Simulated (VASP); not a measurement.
# Si2Au (I4/mmm) in VASP: a series of runs, part 2 of 2

VASP 6.6.1.

## 3. Relaxation of cell and atoms, PBE

This run uses another cell than the first one, of 15.99 Å³/atom.

INCAR

```
  PREC = Accurate
  ENCUT = 500
  EDIFF = 1E-7
  ISMEAR = 0
  SIGMA = 0.2
  LREAL = False
  LASPH = True
  NELM = 120
  ALGO = Normal
  ISIF = 3
  LWAVE = False
  LCHARG = False
  GGA = PE
  IBRION = 2
  NSW = 36
  EDIFFG = -0.08
  GGA_COMPAT = False
  NELMIN = 4
```

KPOINTS

```
regular mesh
0
Gamma
  8 8 8
```

POSCAR

```
Si2Au
1.0
   -1.7000000000      1.7000000000      4.1500000000
    1.7000000000     -1.7000000000      4.1500000000
    1.7000000000      1.7000000000     -4.1500000000
Si Au
2 1
Direct
    0.6650000000      0.6650000000      0.0000000000
    0.3350000000      0.3350000000      0.0000000000
    0.0000000000      0.0000000000      0.0000000000
```

Potentials or basis: VASP PAW PBE potentials, release 64 (Si, Au).

The run is started by

```sh
cat potpaw_PBE.64/Si/POTCAR potpaw_PBE.64/Au/POTCAR > POTCAR
mpirun -np 1 vasp_std > vasp.out
```

OUTCAR:

```text
PREC = Accurate
   ENCUT = 500
   EDIFF = 1E-7
   ISMEAR = 0
   LREAL = False
   LASPH = True
   NELM = 120
   ISIF = 3
   GGA = PE
   IBRION = 2
   NSW = 36
   EDIFFG = -0.08
   NELMIN = 4

 ion  position               nearest neighbor table
   1  0.665  0.665  0.000-   2 2.74   3 2.77   3 2.77   3 2.77   3 2.77   3 2.78   2 2.79   2 2.79
                             2 2.79   2 2.79
   2  0.335  0.335  0.000-   1 2.74   3 2.77   3 2.77   3 2.77   3 2.77   3 2.78   1 2.79   1 2.79
                             1 2.79   1 2.79
   3  0.000  0.000  0.000-   2 2.77   1 2.77   1 2.77   1 2.77   1 2.77   2 2.77   2 2.77   2 2.77
                             1 2.78   2 2.78

  LATTYP: Found a body centered tetragonal cell.
 ALAT       =     3.4000000000
 C/A-ratio  =     2.4411764706

  Lattice vectors:

 A1 = (  -1.7000000000,   1.7000000000,   4.1500000000)
 A2 = (   1.7000000000,  -1.7000000000,   4.1500000000)
 A3 = (   1.7000000000,   1.7000000000,  -4.1500000000)

Analysis of symmetry for initial positions (statically):
=====================================================================
 Subroutine PRICEL returns:
 Original cell was already a primitive cell.

 Routine SETGRP: Setting up the symmetry group for a
 body centered tetragonal supercell.

 Subroutine GETGRP returns: Found 16 space group operations
 (whereof 16 operations were pure point group operations)
 out of a pool of 16 trial point group operations.

The static configuration has the point symmetry D_4h.

Analysis of symmetry for dynamics (positions and initial velocities):
=====================================================================
 Subroutine PRICEL returns:
 Original cell was already a primitive cell.

 Routine SETGRP: Setting up the symmetry group for a
 body centered tetragonal supercell.

 Subroutine GETGRP returns: Found 16 space group operations
 (whereof 16 operations were pure point group operations)
[... 156 lines left out ...]

  FORCE on cell =-STRESS in cart. coord.  units (eV):
  Direction    XX          YY          ZZ          XY          YZ          ZX
  --------------------------------------------------------------------------------------
  -------------------------------------------------------------------------------------
  Total        2.3690819      2.3690819      1.3304824      0.0000000      0.0000000      0.0000000
  in kB       79.1197176     79.1197176     44.4338342      0.0000000      0.0000000      0.0000000
  external PRESSURE =      67.5577565 kB  Pullay stress =       0.0000000 kB
[... 92 lines left out ...]
  FREE ENERGIE OF THE ION-ELECTRON SYSTEM (eV)
  ---------------------------------------------------
  free  energy   TOTEN  =       -12.6507025678 eV

  energy  without entropy=      -12.6198336095  energy(sigma->0) =      -12.63526809

[... ionic steps 4 to 10 ...]

--------------------------------------- Ionic step       11  -------------------------------------------

 number of electron      19.0000001 magnetization

------------------------ aborting loop because EDIFF is reached ----------------------------------------
[... 69 lines left out ...]
--------------------------------------- Ionic step       13  -------------------------------------------

 number of electron      19.0000001 magnetization

 Free energy of the ion-electron system (eV)
  ---------------------------------------------------
  ext. energy  EPLUGINS =         0.00000000
  ---------------------------------------------------
  free energy    TOTEN  =       -12.77805205 eV

  energy without entropy =      -12.75366899  energy(sigma->0) =      -12.76586052

 E-fermi :   8.6607     XC(G=0): -11.1334

 val. band max:        8.6603538236   @ k =  -0.1250  -0.3750   0.1250
 cond. band min:       8.6923318833   @ k =  -0.2500   0.3750   0.1250
 fundamental gap:      0.0319780597
 Fermi energy:         8.6606712019

 k-point     1 :       0.0000    0.0000    0.0000
  band No.  band energies     occupation
      1      -3.8072      2.00000
      2       1.8633      2.00000
      3       3.1267      2.00000
      4       3.1267      2.00000
      5       3.3533      2.00000
      6       3.9995      2.00000
      7       5.9844      2.00000
      8       8.3976      1.93718
      9       8.5080      1.71967
     10       9.9805      0.00000
     11       9.9805      0.00000
     12      10.0283      0.00000
     13      10.0283      0.00000
[... 354 lines left out ...]
  band No.  band energies     occupation
      1      -0.6493      2.00000
      2      -0.0304      2.00000
      3       2.6052      2.00000
      4       2.8665      2.00000
      5       3.3573      2.00000
      6       3.8100      2.00000
      7       4.7559      2.00000
      8       5.6712      2.00000
      9       6.6753      2.00000
     10       7.6181      2.00000
     11       8.2555      1.99583
     12      12.0125      0.00000
     13      12.1637      0.00000

 [... further k-points ...]

------------------------ aborting loop because EDIFF is reached ----------------------------------------

  FORCE on cell =-STRESS in cart. coord.  units (eV):
  Direction    XX          YY          ZZ          XY          YZ          ZX
  --------------------------------------------------------------------------------------
  -------------------------------------------------------------------------------------
  Total       -0.0378047     -0.0378047      0.0825973      0.0000000     -0.0000000      0.0000000
  in kB       -1.1639199     -1.1639199      2.5429773      0.0000000     -0.0000000      0.0000000
  external PRESSURE =       0.0717125 kB  Pullay stress =       0.0000000 kB
[... 18 lines left out ...]
  FREE ENERGIE OF THE ION-ELECTRON SYSTEM (eV)
  ---------------------------------------------------
  free  energy   TOTEN  =       -12.7780520490 eV

  energy  without entropy=      -12.7536689877  energy(sigma->0) =      -12.76586052

 reached required accuracy - stopping structural energy minimisation
```

CONTCAR:

```text
Si2Au
   1.00000000000000
    -1.8426958062192134    1.8426958062192134    3.8314791732992477
     1.8426958062192134   -1.8426958062192134    3.8314791732992477
     1.8426958062192134    1.8426958062192134   -3.8314791732992477
  Si              Au
     2     1
Direct
     0.6647308999665590    0.6647308999665590    0.0000000000000000
     0.3352691000334411    0.3352691000334411    0.0000000000000000
     0.0000000000000000    0.0000000000000000    0.0000000000000000

  0.00000000E+00  0.00000000E+00  0.00000000E+00
  0.00000000E+00  0.00000000E+00  0.00000000E+00
  0.00000000E+00  0.00000000E+00  0.00000000E+00
```

Run time: 10 min. Hardware: 1 thread of Intel Xeon 8481C, shared host; peak memory 0.23 GiB.

What came out:

```yaml
Free_energy: -12.7781 eV
Relaxed_volume: 17.35 Å³/atom
Relaxed_cell: a = 4.634 Å, b = 4.634 Å, c = 4.634 Å, α = 133.13°, β = 133.13°, γ = 68.44°
Space_group_after_relaxing_to_0.1_Å: I4/mmm (No. 139)
Energy_gained_by_relaxing: 67.8 meV/atom
Ionic_steps: 13
Pressure_after_relaxing: 0.0 GPa
Largest_force_after_relaxing: 0.023 eV/Å
Band_gap_on_the_k_mesh: zero (an odd number of electrons rules out a gap without spin polarisation)
```

Forces in eV/Å, atoms in the order of the input:
```
Si   0.000  0.000 -0.023
Si   0.000  0.000  0.023
Au   0.000  0.000  0.000
```

Step by step:
```tsv
step	energy change (eV)	largest force (eV/Å)	pressure (GPa)	volume (Å³)
1	0.0000	0.4467	6.76	47.97
2	-0.0636	0.1953	-3.30	52.81
3	-0.0761	0.2526	-0.78	51.31
4	-0.1006	0.2165	-0.64	51.23
5	-0.1676	0.0764	0.86	50.92
6	-0.1637	0.3282	2.09	50.73
7	-0.1699	0.1630	1.29	50.85
8	-0.1741	0.3243	-0.81	52.38
9	-0.1763	0.2666	-0.07	51.81
10	-0.1860	0.2262	-0.45	52.04
11	-0.2003	0.0688	-1.20	52.64
12	-0.2018	0.0219	0.92	51.62
13	-0.2035	0.0230	0.01	52.04
```

Final structure:
```
Si Au
1.0
    -1.84270    1.84270    3.83148
     1.84270   -1.84270    3.83148
     1.84270    1.84270   -3.83148
Si Au
2 1
Direct
  0.66473 0.66473 0.00000
  0.33527 0.33527 0.00000
  0.00000 0.00000 0.00000
```

Levels at points of the mesh, in eV from the Fermi level:
```
           k point  band 6  band 7  band 8  band 9  band 10  band 11  band 12  band 13
(0.00, 0.00, 0.00)   -4.66   -2.68   -0.26   -0.15     1.32     1.32     1.37     1.37
(0.50, 0.00, 0.00)   -4.95   -4.10   -3.92   -1.26     1.46     2.33     2.73     4.26
(0.50, 0.50, 0.00)   -5.28   -4.03   -3.32   -2.07    -1.92    -0.68     2.63     3.55
(0.50, 0.50, 0.50)   -4.88   -4.60   -1.99   -1.99    -0.65     4.16     5.53     5.65
```

Caveat: spin-orbit coupling is left out, which moves the levels of the heavy elements; an odd number of electrons without spin polarisation forces a metal; a magnetic or distorted state may lie lower.

The gap in the log of VASP goes by the Fermi energy; the results here count the filled bands.